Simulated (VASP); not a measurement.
# CF4 in VASP: notebook, part 2 of 2

VASP 6.6.1.

### Step 3. Single point, LDA

INCAR

```
ALGO = Normal
EDIFF = 1E-7
ENCUT = 520
GGA = CA
ISIF = 2
ISMEAR = -1
LASPH = True
LCHARG = False
LREAL = Auto
LWAVE = False
NBANDS = 154
NELM = 80
PREC = Accurate
SIGMA = 0.05
```

KPOINTS

```
k-points
0
Gamma
  1 1 1
```

POSCAR

```
CF4
1.0
    8.9958830000      0.0000000000      0.0000000000
    0.0000000000      8.9958830000      0.0000000000
    0.0000000000      0.0000000000      8.9958830000
C F
8 32
Direct
    0.3374099018      0.1170757779      0.5101667063
    0.3453913307      0.5528306671      0.9066147259
    0.8758673273      0.5605564234      0.9050918070
    0.0093709534      0.7511991875      0.4286627561
    0.6831458346      0.3369652540      0.2664996866
    0.5162028008      0.8010775596      0.2342404853
    0.1608735907      0.1021689588      0.9344496810
    0.7001313823      0.9883521162      0.7360366959
    0.4125665040      0.1951670559      0.6107238167
    0.3503491542     -0.0345046729      0.5317988240
    0.1976682000      0.1505799931      0.5160916388
    0.4048963287      0.1390636139      0.3832753272
    0.2471019243      0.6474294964      0.9722558642
    0.4462485784      0.5071319847      0.9979009287
    0.2736585169      0.4355547977      0.8572810473
    0.4009056143      0.6316556140      0.7955194615
    0.9063924019      0.6802889722      0.9779028918
    0.9494787782      0.4451369588      0.9533027497
    0.7317680766      0.5234060959      0.9138513696
    0.9134956513      0.5764081191      0.7606034894
    0.0984672655      0.8233988815      0.5217942474
    0.0934316287      0.6672052093      0.3343974127
   -0.0719662539      0.6592237805      0.5094219211
   -0.0729778277      0.8407179151      0.3522166751
    0.5568324977      0.3891557949      0.3019937009
    0.7184064088      0.2273929085      0.3606649842
    0.6818785882      0.2822291041      0.1265801256
    0.7797122306      0.4447145433      0.2694343624
    0.5284973137      0.7134263529      0.1193879467
    0.5868795759      0.7371260831      0.3477368481
    0.5741181827      0.9332268995      0.2052605620
    0.3719256909      0.8228653041      0.2736362845
    0.2769600272      0.1749911598      0.9894637358
    0.1012907793      0.0357941516      1.0532595855
    0.0634067829      0.1885529192      0.8619609659
    0.2092623926     -0.0013339435      0.8427966438
    0.7399495969      1.1013149015      0.8211978746
    0.5615902297      0.9557260805      0.7644830419
    0.7073902584      1.0322166262      0.5961171349
    0.7936185920      0.8746111971      0.7679290627
```

Potentials or basis: VASP PAW LDA potentials, release 64 (C, F).

Launch:

```
$ cat potpaw_LDA.64/C/POTCAR potpaw_LDA.64/F/POTCAR > POTCAR
$ mpirun -np 1 vasp_gam > vasp.out
```

Run time: 3.4 min. Hardware: 1 thread of AMD EPYC 7R43 (Zen 3), shared host; peak memory 0.44 GiB.

Results (log left out):

| Quantity | Value |
| --- | --- |
| Free energy | -226.3212 eV |
| Pressure | 0.5 GPa |
| Largest force | 2.818 eV/Å |
| Band gap on the k mesh | 8.56 eV |

Forces in eV/Å, atoms in the order of the input:
```
C    1.582 -2.221  0.608
C   -1.552  1.333 -0.399
C   -0.587 -1.396 -1.885
C    1.439 -1.691  0.301
C    1.231 -1.622 -1.131
C   -0.783  0.579  1.311
C    0.161 -0.432  0.748
C    0.647  0.438  0.461
F   -0.221 -0.276  0.520
F   -0.093  1.341  0.645
F   -0.818  0.490 -0.397
F   -0.395  0.692 -1.262
F    0.348 -0.750  0.338
F    0.831 -0.357  0.657
F   -0.516 -0.327 -0.534
F    0.652 -0.292 -0.382
F    0.061  0.900  0.694
F    0.952 -0.635  0.938
F   -0.058  0.740  0.014
F   -0.352  0.372  0.542
F    0.014  0.315 -0.324
F   -0.426  0.687  0.470
F   -0.503 -0.111 -0.192
F   -0.620  0.846 -0.514
F   -2.657  0.810  0.477
F    0.277  0.171 -0.166
F   -0.190 -0.070  0.456
F    1.342  0.781  0.303
F   -0.094  0.069 -0.527
F   -0.006  0.222  0.056
F    0.228  0.025 -0.064
F    0.874 -0.468 -0.553
F    0.010  0.769 -0.600
F   -0.868  0.071 -0.359
F    0.661 -0.299  0.768
F    0.084 -0.254 -0.557
F    0.280  0.432  0.405
F   -0.666 -0.858  0.374
F    0.541 -0.460 -0.530
F   -0.810  0.433 -0.707
```

Stress tensor (GPa, compression positive):
```
0.90 0.74 0.05
0.74 0.05 0.23
0.05 0.23 0.50
```

Levels at points of the mesh, in eV from the valence-band top:
| k point | band 125 | band 126 | band 127 | band 128 | band 129 | band 130 | band 131 | band 132 |
| --- | --- | --- | --- | --- | --- | --- | --- | --- |
| (0.00, 0.00, 0.00) | -0.14 | -0.10 | -0.03 | 0.00 | 8.56 | 10.40 | 10.44 | 10.56 |

Caveat: the k points lie up to 0.70 Å⁻¹ apart.

### Step 4. Single point, LDA

INCAR

```
SYSTEM = CF4
PREC     = Accurate       ! precision mode
ENCUT    = 520            ! plane-wave cutoff, eV
EDIFF    = 1E-6           ! SCF threshold, eV
ISMEAR   = -1             ! smearing method
SIGMA    = 0.05           ! smearing width, eV
LREAL    = Auto         
LASPH    = .TRUE.         ! aspherical terms in the spheres
NELM     = 80             ! most SCF steps
ALGO     = Normal         ! electronic algorithm
ISIF     = 2              ! what is computed and relaxed
LWAVE    = .FALSE.        ! write WAVECAR
LCHARG   = .FALSE.        ! write CHGCAR
GGA      = CA             ! functional
NBANDS   = 154            ! bands
```

KPOINTS

```
Automatic mesh
0
G
  1 1 1
  0 0 0
```

POSCAR

```
CF4
1.0
    8.9958830000      0.0000000000      0.0000000000
    0.0000000000      8.9958830000      0.0000000000
    0.0000000000      0.0000000000      8.9958830000
C F
8 32
Direct
    0.3280945295      0.1382410154      0.5094997345
    0.3422232148      0.5284083841      0.9229221856
    0.8890733683      0.5399247634      0.9091492186
   -0.0088929569      0.7017876955      0.4196141724
    0.6927502281      0.3599313152      0.2675446090
    0.5037971259      0.8225540506      0.2387203124
    0.1910207147      0.1084607259      0.9679983610
    0.6729411665      1.0043372063      0.7132151452
    0.3997828785      0.1937219504      0.6238298119
    0.3357202400     -0.0077813373      0.5077211431
    0.1914208978      0.2003472033      0.5186150153
    0.3923016784      0.1851291307      0.3905897842
    0.2535604343      0.5978957263      1.0149087088
    0.4275622526      0.4399568114      1.0027475902
    0.2582737014      0.4534518735      0.8272117367
    0.4329091430      0.6244189703      0.8512783014
    0.9243117101      0.6217733156      1.0272810351
    0.9606060906      0.4113103739      0.9110278557
    0.7478420962      0.5177257196      0.9391518320
    0.9138958344      0.6073444930      0.7810128255
    0.0860282420      0.7463969907      0.5200378884
    0.0388177570      0.6104903765      0.3199574739
   -0.1148525387      0.6272536003      0.4914914967
   -0.0674753107      0.8197305367      0.3481592635
    0.5807434356      0.4502392928      0.2855973116
    0.7029882447      0.2702013799      0.3872438092
    0.6715516420      0.2675223766      0.1573386404
    0.8157175899      0.4376779911      0.2444562696
    0.5436375729      0.7482756279      0.1268024495
    0.5695383099      0.7722643792      0.3670123322
    0.5373124573      0.9653860549      0.2212123035
    0.3552180481      0.8132497944      0.2581514233
    0.2883318958      0.1841842541      1.0435329139
    0.1004237160      0.0454763585      1.0636865775
    0.1200438023      0.2050827028      0.8824814640
    0.2581625395      0.0025900737      0.8820923972
    0.7238978097      1.1312619339      0.7797011144
    0.5413142879      0.9680317096      0.7695409111
    0.6537990768      1.0258470458      0.5663813102
    0.7638271863      0.8972993535      0.7325906751
```

Launch:

```
$ cat potpaw_LDA.64/C/POTCAR potpaw_LDA.64/F/POTCAR > POTCAR
$ mpirun -np 1 vasp_gam > vasp.out
```

Run time: 3.3 min. Hardware: 1 thread of AMD EPYC 7R43 (Zen 3), shared host; peak memory 0.44 GiB.

Results (log left out):

```yaml
Free_energy: -226.1486 eV
Pressure: 0.8 GPa
Largest_force: 3.766 eV/Å
Band_gap_on_the_k_mesh: 8.52 eV
```

Forces on the atoms (eV/Å):
```
C   -0.493  1.093  0.740
C    0.667  0.253 -0.327
C   -0.255 -0.051  1.419
C   -2.196  0.417  0.177
C    0.389 -1.242  0.835
C   -1.109  1.410  3.311
C    0.178 -0.386 -0.820
C   -1.369  1.930 -0.527
F    0.739 -0.102  1.289
F   -0.946 -0.380  0.494
F   -0.041 -1.297 -0.353
F    0.680  0.776 -2.127
F   -0.551  0.893  0.387
F    0.303 -0.651 -0.065
F    0.519  0.033 -0.154
F   -0.787 -0.361  0.135
F    1.906  0.832 -0.157
F    0.092  0.185 -0.084
F   -1.750 -0.814 -1.447
F   -0.197  0.097  0.358
F    1.057  0.219 -0.092
F    1.781 -0.675 -1.031
F   -0.796  0.215  0.417
F    0.187 -0.102  0.480
F   -0.671  0.595 -0.029
F    0.424  0.801  0.305
F   -0.322 -0.124 -1.394
F    0.093 -0.084  0.258
F    0.890 -1.620 -1.980
F   -0.393  0.305 -1.261
F    0.216  0.037  0.019
F    0.408 -0.174 -0.128
F    1.400  0.278  0.556
F   -0.574 -0.549 -0.057
F   -0.308 -0.637 -0.428
F   -0.592  0.902  0.745
F   -0.470 -1.135 -0.723
F   -0.049  0.193  0.347
F    0.291  0.352  0.440
F    1.651 -1.432  0.470
```

Stress tensor (GPa, compression positive):
```
1.52 0.00 0.14
0.00 0.17 0.43
0.14 0.43 0.61
```

Levels at points of the mesh, in eV from the valence-band top:
| k point | band 125 | band 126 | band 127 | band 128 | band 129 | band 130 | band 131 | band 132 |
| --- | --- | --- | --- | --- | --- | --- | --- | --- |
| (0.00, 0.00, 0.00) | -0.18 | -0.16 | -0.11 | 0.00 | 8.52 | 10.34 | 10.37 | 10.47 |

Caveat: the k points lie up to 0.70 Å⁻¹ apart.
